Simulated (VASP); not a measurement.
# Rb2Se3I (P-3m1) in VASP: single point with PBE

Aim: the single point of Rb2Se3I with PBE.

All numbers are computed with VASP 6.6.1; they aren't measurements. Logs are shortened: lines on timing, memory, paths and dates and some standing lists are left out, and cuts for length are marked.

## Step 1: The cell of the first run

The structure is trigonal, space group P-3m1 (No. 164). The conventional cell has a = 5.468 Å, b = 5.468 Å, c = 10.383 Å, α = 90.00°, β = 90.00°, γ = 120.00°. Within 4.6 Å of Rb (site symmetry 3m) lie 3 Se at 3.48 Å and 3 I at 3.79 Å. Within 3.6 Å of Se (site symmetry 2/m) lie 4 Se at 2.73 Å and 2 Rb at 3.48 Å. Within 5.0 Å of I (site symmetry -3m) lie 6 Rb at 3.79 Å.

The cell was generated, and may not be a known phase.

## Step 2: Single point, PBE

Input file INCAR:

```
SYSTEM = Rb2Se3I
PREC = Accurate
ENCUT = 500
EDIFF = 1E-6
ISMEAR = 0
SIGMA = 0.2
LREAL = .False.
LASPH = .True.
NELM = 120
ALGO = Normal
ISIF = 2
LWAVE = .False.
LCHARG = .False.
GGA = PE
NBANDS = 30
GGA_COMPAT = .False.
```

Input file KPOINTS:

```
Automatic mesh
0
Gamma
  4 4 2
  0 0 0
```

Input file POSCAR:

```
Rb2Se3I
1.0
    5.4675649456      0.0000000000      0.0000000000
   -2.7337824728      4.7350501397      0.0000000000
    0.0000000000      0.0000000000     10.3831186496
Rb Se I
2 3 1
Direct
    0.3333333333      0.6666666667      0.2986293270
    0.6666666667      0.3333333333      0.7013706730
    0.5000000000      0.0000000000      0.0000000000
    0.0000000000      0.5000000000      0.0000000000
    0.5000000000      0.5000000000      0.0000000000
    0.0000000000      0.0000000000      0.5000000000
```

Potentials or basis: VASP PAW PBE potentials, release 64 (Rb_sv, Se, I).

Started as:

```
> cat potpaw_PBE.64/Rb_sv/POTCAR potpaw_PBE.64/Se/POTCAR potpaw_PBE.64/I/POTCAR > POTCAR
> mpirun -np 1 vasp_std > vasp.out
```

OUTCAR:

```text
SYSTEM = Rb2Se3I
   PREC = Accurate
   ENCUT = 500
   EDIFF = 1E-6
   ISMEAR = 0
   LREAL = .False.
   LASPH = .True.
   NELM = 120
   ISIF = 2
   GGA = PE

 ion  position               nearest neighbor table
   1  0.333  0.667  0.299-   3 3.48   4 3.48   5 3.48   6 3.79   6 3.79   6 3.79   2 5.24   2 5.24
                             2 5.24
   2  0.667  0.333  0.701-   3 3.48   4 3.48   5 3.48   6 3.79   6 3.79   6 3.79   1 5.24   1 5.24
                             1 5.24
   3  0.500  0.000  0.000-   4 2.73   5 2.73   5 2.73   4 2.73   1 3.48   2 3.48
   4  0.000  0.500  0.000-   3 2.73   3 2.73   5 2.73   5 2.73   1 3.48   2 3.48
   5  0.500  0.500  0.000-   3 2.73   3 2.73   4 2.73   4 2.73   1 3.48   2 3.48
   6  0.000  0.000  0.500-   1 3.79   2 3.79   1 3.79   2 3.79   2 3.79   1 3.79

  LATTYP: Found a hexagonal cell.
 ALAT       =     5.4675649456
 C/A-ratio  =     1.8990389237

  Lattice vectors:

 A1 = (   5.4675649456,   0.0000000000,   0.0000000000)
 A2 = (  -2.7337824728,   4.7350501397,   0.0000000000)
 A3 = (   0.0000000000,   0.0000000000,  10.3831186496)

Analysis of symmetry for initial positions (statically):
=====================================================================
 Subroutine PRICEL returns:
 Original cell was already a primitive cell.

 Routine SETGRP: Setting up the symmetry group for a
 hexagonal supercell.

 Subroutine GETGRP returns: Found 12 space group operations
 (whereof 12 operations were pure point group operations)
 out of a pool of 24 trial point group operations.

The static configuration has the point symmetry D_3d.

Analysis of symmetry for dynamics (positions and initial velocities):
=====================================================================
 Subroutine PRICEL returns:
 Original cell was already a primitive cell.

 Routine SETGRP: Setting up the symmetry group for a
 hexagonal supercell.

 Subroutine GETGRP returns: Found 12 space group operations
 (whereof 12 operations were pure point group operations)
 out of a pool of 24 trial point group operations.

The dynamic configuration has the point symmetry D_3d.

 Subroutine INISYM returns: Found 12 space group operations
 (whereof 12 operations are pure point group operations),
 and found     1 'primitive' translations

----------------------------------------------------------------------------------------

                                     Primitive cell

  volume of cell :     268.8106

  direct lattice vectors                    reciprocal lattice vectors
[... 83 lines left out ...]
   NFREE  =      0    steps in history (QN), initial steepest desc. (CG)
   ISIF   =      2    stress and relaxation
   ISYM   =      2    0-nonsym 1-usesym 2-fastsym
   POTIM  = 0.5000    time-step for ionic-motion
   TEBEG  =    0.0;   TEEND  =   0.0 temperature during run
   PSTRESS=    0.0 pullay stress
   NELECT =      43.0000    total number of electrons
   NUPDOWN=      -1.0000    fix difference up-down
   EMIN   =  10.00;   EMAX   =-10.00  energy-range for DOS
   EFERMI =   0.00;   METHOD = LEGACY
   ISMEAR =     0;   SIGMA  =   0.20  broadening in eV -4-tet -1-fermi 0-gaus
   EFERMI_NEDOS =   21; number of points for ismear=-14 and -15
   IALGO  =     38    algorithm
   IMIX   =      4    mixing-type and parameters
     AMIX     =   0.40;   BMIX     =  1.00
     AMIX_MAG =   1.60;   BMIX_MAG =  1.00
  volume/ion in A,a.u.               =      44.80       302.34
  Fermi-wavevector in a.u.,A,eV,Ry     =   0.888687  1.679375 10.745401  0.789765
  Thomas-Fermi vector in A             =   2.010149
   LORBIT       =      0    0 simple, 1 ext, 2 COOP (PROOUT), +10 PAW based schemes
   GGA     = PE    functional components
   LHFCALC =     F    Hartree Fock is set to
   AEXX    =    0.0000 exact exchange contribution
   IVDW    =     0    specifies the selected vdW correction
   LEPSILON=     F    determine dielectric tensor
   LRPA    =     F    only Hartree local field effects (RPA)
 non-spin polarized calculation
 Gauss-broadening in eV      SIGMA  =   0.20
  energy-cutoff  :      500.00
  volume of cell :      268.81
 maximum number of plane-waves:      6877
 NGX is ok and might be reduce to    40

 number of electron      42.9999998 magnetization

 Free energy of the ion-electron system (eV)
  ---------------------------------------------------
  ext. energy  EPLUGINS =         0.00000000
  ---------------------------------------------------
  free energy    TOTEN  =       -18.50375117 eV

  energy without entropy =      -18.42110544  energy(sigma->0) =      -18.46242830

 E-fermi :   0.4603     XC(G=0):  -6.8252

 val. band max:        0.4524660675   @ k =   0.0000   0.0000   0.5000
 cond. band min:       0.4628860922   @ k =   0.0000   0.0000   0.0000
 fundamental gap:      0.0104200247
 Fermi energy:         0.4602982440

 k-point     1 :       0.0000    0.0000    0.0000
  band No.  band energies     occupation
      1     -26.4235      2.00000
      2     -26.4220      2.00000
      3     -13.7027      2.00000
      4     -11.7138      2.00000
      5     -10.5847      2.00000
      6     -10.5847      2.00000
[... 253 lines left out ...]
     29       5.7904      0.00000
     30       6.2314      0.00000

------------------------ aborting loop because EDIFF is reached ----------------------------------------

  FORCE on cell =-STRESS in cart. coord.  units (eV):
  Direction    XX          YY          ZZ          XY          YZ          ZX
  --------------------------------------------------------------------------------------
  -------------------------------------------------------------------------------------
  Total        0.1934784      0.1934784     -0.1701566      0.0000000      0.0000000      0.0000000
  in kB        1.1531788      1.1531788     -1.0141751      0.0000000      0.0000000      0.0000000
  external PRESSURE =       0.4307275 kB  Pullay stress =       0.0000000 kB

 VOLUME and BASIS-vectors are now :
 -----------------------------------------------------------------------------
  energy-cutoff  :      500.00
  volume of cell :      268.81
      direct lattice vectors                 reciprocal lattice vectors
     5.467564946  0.000000000  0.000000000     0.182896776  0.105595503  0.000000000
    -2.733782473  4.735050140  0.000000000     0.000000000  0.211191005  0.000000000
     0.000000000  0.000000000 10.383118650     0.000000000  0.000000000  0.096310177

 POSITION                                       TOTAL-FORCE (eV/Angst)
 -----------------------------------------------------------------------------------
     -0.00000      3.15670      3.10070         0.000000      0.000000     -0.025075
      2.73378      1.57835      7.28241        -0.000000      0.000000      0.025075
      2.73378      0.00000      0.00000         0.000000      0.000000     -0.000000
     -1.36689      2.36753      0.00000         0.000000      0.000000     -0.000000
      1.36689      2.36753      0.00000         0.000000      0.000000     -0.000000
      0.00000      0.00000      5.19156         0.000000      0.000000     -0.000000
 -----------------------------------------------------------------------------------
    total drift:                               -0.000000      0.000000     -0.000000

  FREE ENERGIE OF THE ION-ELECTRON SYSTEM (eV)
  ---------------------------------------------------
  free  energy   TOTEN  =       -18.5037511693 eV

  energy  without entropy=      -18.4211054375  energy(sigma->0) =      -18.46242830
```

OSZICAR:

```text
N       E                     dE             d eps       ncg     rms          rms(c)
DAV:   1     0.285193633903E+03    0.28519E+03   -0.16620E+04   480   0.112E+03
DAV:   2     0.104220825243E+02   -0.27477E+03   -0.26508E+03   646   0.221E+02
DAV:   3    -0.182307738168E+02   -0.28653E+02   -0.28501E+02   736   0.731E+01
DAV:   4    -0.187962604057E+02   -0.56549E+00   -0.56445E+00   682   0.114E+01
DAV:   5    -0.188233375781E+02   -0.27077E-01   -0.27075E-01   692   0.159E+00    0.621E+00
DAV:   6    -0.185596372435E+02    0.26370E+00   -0.29558E-01   558   0.180E+00    0.392E+00
DAV:   7    -0.184966155080E+02    0.63022E-01   -0.47160E-01   566   0.244E+00    0.790E-01
DAV:   8    -0.185037105410E+02   -0.70950E-02   -0.72283E-02   640   0.104E+00    0.199E-01
DAV:   9    -0.185044513445E+02   -0.74080E-03   -0.72211E-03   596   0.327E-01    0.143E-01
DAV:  10    -0.185043684094E+02    0.82935E-04   -0.53570E-03   516   0.342E-01    0.757E-02
DAV:  11    -0.185037267729E+02    0.64164E-03   -0.23143E-03   602   0.234E-01    0.533E-02
DAV:  12    -0.185037470224E+02   -0.20250E-04   -0.11562E-03   650   0.128E-01    0.520E-02
DAV:  13    -0.185037322607E+02    0.14762E-04   -0.12454E-04   596   0.426E-02    0.256E-02
DAV:  14    -0.185037471984E+02   -0.14938E-04   -0.32992E-05   552   0.276E-02    0.513E-03
DAV:  15    -0.185037498944E+02   -0.26960E-05   -0.39940E-06   578   0.828E-03    0.419E-03
DAV:  16    -0.185037510895E+02   -0.11950E-05   -0.85704E-07   440   0.433E-03    0.372E-03
DAV:  17    -0.185037511693E+02   -0.79828E-07   -0.28265E-07   420   0.279E-03
   1 F= -.18503751E+02 E0= -.18462428E+02  d E =-.826457E-01
```

Run time: 69 s. Hardware: 1 thread of Intel Xeon 8481C, shared host; peak memory 0.38 GiB.

Results:

| Property | Result |
| --- | --- |
| Free energy | -18.5038 eV |
| Pressure | 0.0 GPa |
| Largest force | 0.025 eV/Å |
| Band gap on the k mesh | zero (an odd number of electrons rules out a gap without spin polarisation) |

Forces on the atoms (eV/Å):
```
Rb   0.000  0.000 -0.025
Rb   0.000  0.000  0.025
Se   0.000  0.000  0.000
Se   0.000  0.000  0.000
Se   0.000  0.000  0.000
I    0.000  0.000  0.000
```

Caveat: spin-orbit coupling is left out, which moves the levels of the heavy elements; an odd number of electrons without spin polarisation forces a metal; a magnetic or distorted state may lie lower.
